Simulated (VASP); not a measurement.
# Te in VASP: a series of runs

Runs on Te. Level: PBE. Tasks: single point.

Everything below comes from runs of VASP 6.6.1. Logs are shortened: lines on timing, memory, paths and dates and some standing lists are left out, and cuts for length are marked.

### 1 The cell of the first run

The cell holds a slab with vacuum, 1 atom: a = 3.172 Å, b = 3.172 Å, c = 16.000 Å, α = 90.00°, β = 90.00°, γ = 120.00°.

### 2 Single point, PBE

Input file INCAR:

```
SYSTEM = Te
PREC = Accurate
ENCUT = 400
EDIFF = 1E-6
ISMEAR = -1
SIGMA = 0.05
LREAL = .False.
LASPH = .True.
NELM = 120
ALGO = Normal
ISIF = 2
LWAVE = .False.
LCHARG = .False.
LDIPOL = .True.
IDIPOL = 3
DIPOL = 0.5 0.5 0.500
GGA = PE
NBANDS = 9
EFIELD = -0.5
GGA_COMPAT = .False.
NELMDL = -8
```

Input file KPOINTS:

```
regular mesh
0
Gamma
  15 15 1
  0 0 0
```

Input file POSCAR:

```
Te
1.0
    3.1717046702      0.0000000000      0.0000000000
   -1.5858523351      2.7467768177      0.0000000000
    0.0000000000      0.0000000000     16.0000000000
Te
1
Direct
    0.0000000000      0.0000000000      0.5000000000
```

Potentials or basis: VASP PAW PBE potentials, release 64 (Te).

Launch:

```console
> cat potpaw_PBE.64/Te/POTCAR > POTCAR
> mpirun -np 1 vasp_std > vasp.out
```

OUTCAR:

```text
SYSTEM = Te
   PREC = Accurate
   ENCUT = 400
   EDIFF = 1E-6
   ISMEAR = -1
   LREAL = .False.
   LASPH = .True.
   NELM = 120
   ISIF = 2
   GGA = PE
   NELMDL = -8

 ion  position               nearest neighbor table
   1  0.000  0.000  0.500-

  LATTYP: Found a hexagonal cell.
 ALAT       =     3.1717046702
 C/A-ratio  =     5.0446058709

  Lattice vectors:

 A1 = (   3.1717046702,   0.0000000000,   0.0000000000)
 A2 = (  -1.5858523351,   2.7467768177,   0.0000000000)
 A3 = (   0.0000000000,   0.0000000000,  16.0000000000)

Analysis of symmetry for initial positions (statically):
=====================================================================
 Subroutine PRICEL returns:
 Original cell was already a primitive cell.

 Routine SETGRP: Setting up the symmetry group for a
 hexagonal supercell.

 Subroutine GETGRP returns: Found 24 space group operations
 (whereof 24 operations were pure point group operations)
 out of a pool of 24 trial point group operations.

The static configuration has the point symmetry D_6h.

Analysis of symmetry for dynamics (positions and initial velocities):
=====================================================================
 An external electric field (EFIELD) may reduce the allowed symmetry operations
 Subroutine PRICEL returns:
 Original cell was already a primitive cell.

 Routine SETGRP: Setting up the symmetry group for a
 hexagonal supercell.

 Subroutine GETGRP returns: Found 12 space group operations
 (whereof 12 operations were pure point group operations)
 out of a pool of 24 trial point group operations.

The dynamic configuration has the point symmetry C_6v.

 Subroutine INISYM returns: Found 12 space group operations
 (whereof 12 operations are pure point group operations),
 and found     1 'primitive' translations

----------------------------------------------------------------------------------------

                                     Primitive cell

  volume of cell :     139.3914

  direct lattice vectors                    reciprocal lattice vectors
     3.171704670  0.000000000  0.000000000     0.315287867  0.182031535  0.000000000
    -1.585852335  2.746776818  0.000000000     0.000000000  0.364063070  0.000000000
     0.000000000  0.000000000 16.000000000     0.000000000  0.000000000  0.062500000

  length of vectors
     3.171704670  3.171704670 16.000000000     0.364063070  0.364063070  0.062500000

  position of ions in fractional coordinates (direct lattice)
     0.000000000  0.000000000  0.500000000

  ion indices of the primitive-cell ions
   primitive index   ion index
                 1           1

----------------------------------------------------------------------------------------

 KPOINTS: regular mesh

Automatic generation of k-mesh.
 Grid dimensions read from file:
 generate k-points for:   15   15    1

 Generating k-lattice:

  Cartesian coordinates                     Fractional coordinates (reciprocal lattice)
     0.021019191  0.012135436  0.000000000     0.066666667  0.000000000  0.000000000
     0.000000000  0.024270871  0.000000000     0.000000000  0.066666667  0.000000000
     0.000000000  0.000000000  0.062500000     0.000000000  0.000000000  1.000000000

  Length of vectors
     0.024270871  0.024270871  0.062500000

  Shift w.r.t. Gamma in fractional coordinates (k-lattice)
     0.000000000  0.000000000  0.000000000

 Subroutine IBZKPT returns following result:
 ===========================================

 Found     27 irreducible k-points:

 Following reciprocal coordinates:
            Coordinates               Weight
  0.000000  0.000000  0.000000      1.000000
  0.066667  0.000000  0.000000      6.000000
  0.133333  0.000000  0.000000      6.000000
  0.200000  0.000000  0.000000      6.000000
  0.266667  0.000000  0.000000      6.000000
  0.333333  0.000000  0.000000      6.000000
[... 16 lines left out ...]
  0.333333  0.200000  0.000000     12.000000
  0.400000  0.200000  0.000000      6.000000
 [... further k-points ...]
   k-points           NKPTS =     27   k-points in BZ     NKDIM =     27   number of bands    NBANDS=      9
   number of dos      NEDOS =    301   number of ions     NIONS =      1
   total plane-waves  NPLWV =  62208
   dimension x,y,z NGX =    24 NGY =   24 NGZ =  108
   dimension x,y,z NGXF=    48 NGYF=   48 NGZF=  216
   ions per type =               1
   NGX,Y,Z   is equivalent  to a cutoff of  12.58, 12.58, 11.22 a.u.
   NGXF,Y,Z  is equivalent  to a cutoff of  25.16, 25.16, 22.44 a.u.
 SYSTEM =  Te
   PREC   = accura    normal or accurate (medium, high low for compatibility)
   ISTART =      0    job   : 0-new  1-cont  2-samecut
   ICHARG =      2    charge: 1-file 2-atom 10-const
   ISPIN  =      1    spin polarized calculation?
   LNONCOLLINEAR =      F non collinear calculations
   LSORBIT =      F    spin-orbit coupling
   LASPH  =      T    aspherical Exc in radial PAW
   ENCUT  =  400.0 eV  29.40 Ry    5.42 a.u.   5.17  5.17 26.09*2*pi/ulx,y,z
   NELM   =    120;   NELMIN=  2; NELMDL= -8     # of ELM steps
   EDIFF  = 0.1E-05   stopping-criterion for ELM
   LREAL  =      F    real-space projection
   EDIFFG = 0.1E-04   stopping-criterion for IOM
   NSW    =      0    number of steps for IOM
   IBRION =     -1    ionic relax: 0-MD 1-quasi-New 2-CG
   NFREE  =      0    steps in history (QN), initial steepest desc. (CG)
   ISIF   =      2    stress and relaxation
   ISYM   =      2    0-nonsym 1-usesym 2-fastsym
   POTIM  = 0.5000    time-step for ionic-motion
   TEBEG  =    0.0;   TEEND  =   0.0 temperature during run
   PSTRESS=    0.0 pullay stress
   NELECT =       6.0000    total number of electrons
   NUPDOWN=      -1.0000    fix difference up-down
   EMIN   =  10.00;   EMAX   =-10.00  energy-range for DOS
   EFERMI =   0.00;   METHOD = LEGACY
   ISMEAR =    -1;   SIGMA  =   0.05  broadening in eV -4-tet -1-fermi 0-gaus
   EFERMI_NEDOS =   21; number of points for ismear=-14 and -15
   IALGO  =     38    algorithm
   IMIX   =      4    mixing-type and parameters
     AMIX     =   0.40;   BMIX     =  1.00
     AMIX_MAG =   1.60;   BMIX_MAG =  1.00
  volume/ion in A,a.u.               =     139.39       940.66
  Fermi-wavevector in a.u.,A,eV,Ry     =   0.573737  1.084207  4.478694  0.329175
  Thomas-Fermi vector in A             =   1.615141
   LORBIT       =      0    0 simple, 1 ext, 2 COOP (PROOUT), +10 PAW based schemes
   GGA     = PE    functional components
   LHFCALC =     F    Hartree Fock is set to
   AEXX    =    0.0000 exact exchange contribution
   IVDW    =     0    specifies the selected vdW correction
   LEPSILON=     F    determine dielectric tensor
   LRPA    =     F    only Hartree local field effects (RPA)
 non-spin polarized calculation
  energy-cutoff  :      400.00
  volume of cell :      139.39
 maximum number of plane-waves:      2549
 NGX is ok and might be reduce to    24
   NGX = 11   NGY = 11   NGZ = 53

 number of electron       6.0000000 magnetization

 dipolmoment           0.000000      0.000000     -0.073380 electrons x Angstroem

 Free energy of the ion-electron system (eV)
  ---------------------------------------------------
  ext. energy  EPLUGINS =         0.00000000
  ---------------------------------------------------
  free energy    TOTEN  =        -2.69010098 eV

  energy without entropy =       -2.67366303  energy(sigma->0) =       -2.68188201

 E-fermi :  -2.8047     XC(G=0):  -2.8517

 val. band max:       -2.8346855660   @ k =   0.2667   0.2667   0.0000
 cond. band min:      -2.7782922031   @ k =   0.3333   0.1333   0.0000
 fundamental gap:      0.0563933629
 Fermi energy:        -2.8046886496

 k-point     1 :       0.0000    0.0000    0.0000
  band No.  band energies     occupation
      1     -15.7915      2.00000
      2      -5.9080      2.00000
      3       0.6630      0.00000
      4       1.6826      0.00000
      5       1.8253      0.00000
      6       1.8253      0.00000
      7       2.8943      0.00000
      8       4.8138      0.00000
      9       5.4407      0.00000

 k-point     2 :       0.0667    0.0000    0.0000
  band No.  band energies     occupation
      1     -15.7077      2.00000
      2      -5.8262      2.00000
      3       0.7502      0.00000
      4       1.1228      0.00000
      5       1.6169      0.00000
      6       1.7710      0.00000
      7       2.9805      0.00000
      8       4.9011      0.00000
      9       5.5287      0.00000

 k-point     3 :       0.1333    0.0000    0.0000
  band No.  band energies     occupation
      1     -15.4578      2.00000
      2      -5.5838      2.00000
      3      -0.4501      0.00000
      4       1.0128      0.00000
      5       1.1035      0.00000
      6       2.0323      0.00000
      7       3.2358      0.00000
      8       5.1534      0.00000
      9       5.7819      0.00000

 k-point     4 :       0.2000    0.0000    0.0000
  band No.  band energies     occupation
      1     -15.0468      2.00000
      2      -5.1903      2.00000
      3      -2.2790      0.00005
      4       0.4799      0.00000
      5       1.4487      0.00000
      6       2.4679      0.00000
      7       3.6513      0.00000
      8       5.5110      0.00000
      9       5.6750      0.00000
[... 205 lines left out ...]
 k-point    22 :       0.2667    0.2000    0.0000
  band No.  band energies     occupation
      1     -12.9869      2.00000
      2      -6.2610      2.00000
      3      -3.7556      2.00000
      4      -3.3293      1.99994
      5       3.6043      0.00000
      6       4.1622      0.00000
      7       4.9065      0.00000
      8       6.2114      0.00000
      9       6.4737      0.00000

 k-point    23 :       0.3333    0.2000    0.0000
  band No.  band energies     occupation
      1     -12.3795      2.00000
      2      -7.1724      2.00000
      3      -4.2240      2.00000
      4      -2.8379      1.31999
      5       3.1269      0.00000
      6       4.9856      0.00000
      7       5.8643      0.00000
      8       5.9439      0.00000
      9       7.3603      0.00000

 k-point    24 :       0.4000    0.2000    0.0000
  band No.  band energies     occupation
      1     -12.1079      2.00000
      2      -7.5578      2.00000
      3      -4.3708      2.00000
      4      -2.6331      0.06259
      5       2.8511      0.00000
      6       5.6414      0.00000
      7       6.1369      0.00000
      8       6.3532      0.00000
      9       7.0644      0.00000

 [... further k-points ...]

------------------------ aborting loop because EDIFF is reached ----------------------------------------

 vacuum level on the upper side and lower side of the slab       (xc-potential included)         2.851        -3.135

  FORCE on cell =-STRESS in cart. coord.  units (eV):
  Direction    XX          YY          ZZ          XY          YZ          ZX
  --------------------------------------------------------------------------------------
  -------------------------------------------------------------------------------------
  Total        0.0050941      0.0050941     -0.0356799      0.0000000      0.0000000      0.0000000
  in kB        0.0585521      0.0585521     -0.4101073      0.0000000      0.0000000      0.0000000
  external PRESSURE =      -0.0976677 kB  Pullay stress =       0.0000000 kB

 VOLUME and BASIS-vectors are now :
 -----------------------------------------------------------------------------
  energy-cutoff  :      400.00
  volume of cell :      139.39
      direct lattice vectors                 reciprocal lattice vectors
     3.171704670  0.000000000  0.000000000     0.315287867  0.182031535  0.000000000
    -1.585852335  2.746776818  0.000000000     0.000000000  0.364063070  0.000000000
     0.000000000  0.000000000 16.000000000     0.000000000  0.000000000  0.062500000

 POSITION                                       TOTAL-FORCE (eV/Angst)
 -----------------------------------------------------------------------------------
      0.00000      0.00000      8.00000        -0.000000     -0.000000     -0.000093
 -----------------------------------------------------------------------------------
    total drift:                               -0.000000     -0.000000     -0.000093

  FREE ENERGIE OF THE ION-ELECTRON SYSTEM (eV)
  ---------------------------------------------------
  free  energy   TOTEN  =        -2.6901009769 eV

  energy  without entropy=       -2.6736630338  energy(sigma->0) =       -2.68188201

 vacuum level on the upper side and lower side of the slab         5.599        -0.462
```

It took 25 s on 1 thread of Intel Xeon 8481C, shared host; peak memory 0.23 GiB.

What came out:

```yaml
Free_energy: -2.6901 eV
Band_gap_on_the_k_mesh: zero (bands 3 and 4 overlap by 4.08 eV)
```

Caveat: spin-orbit coupling is left out, which moves the levels of the heavy elements.

### 3 Single point, PBE

This run uses another cell than the first one.

Input file INCAR:

```
  PREC = Accurate
  ENCUT = 400
  EDIFF = 1E-6
  ISMEAR = -1
  SIGMA = 0.05
  LREAL = F
  LASPH = T
  NELM = 120
  ALGO = Normal
  ISIF = 2
  LWAVE = F
  LCHARG = T
  LDIPOL = T
  IDIPOL = 3
  DIPOL = 0.5 0.5 0.462
  GGA = PE
  LELF = T
  LVHAR = T
  LVACPOTAV = T
  NBANDS = 9
  GGA_COMPAT = F
  NELMDL = -8
```

Input file KPOINTS:

```
regular mesh
0
Gamma
  15 15 1
```

Input file POSCAR:

```
Te
1.0
    3.1717046702      0.0000000000      0.0000000000
   -1.5858523351      2.7467768177      0.0000000000
    0.0000000000      0.0000000000     23.8000000000
Te
1
Direct
    0.0000000000      0.0000000000      0.4621848740
```

Potentials or basis: VASP PAW PBE potentials, release 64 (Te).

Launch:

```console
> cat potpaw_PBE.64/Te/POTCAR > POTCAR
> mpirun -np 1 vasp_std > vasp.out
```

It took 47 s on 1 thread of Intel Xeon 8481C, shared host; peak memory 0.28 GiB.

It converged, with:

```yaml
Free_energy: -2.6713 eV
Band_gap_on_the_k_mesh: zero (bands 3 and 4 overlap by 4.49 eV)
```

Levels at points of the mesh, in eV from the Fermi level:
```tsv
k point	band 1	band 2	band 3	band 4	band 5	band 6	band 7
(0.00, 0.00, 0.00)	-12.99	-3.10	3.97	4.63	4.63	5.17	5.43
```

Caveat: spin-orbit coupling is left out, which moves the levels of the heavy elements.

(Part 1 of 2 ends here.)

The gap in the log of VASP goes by the Fermi energy; the results here count the filled bands.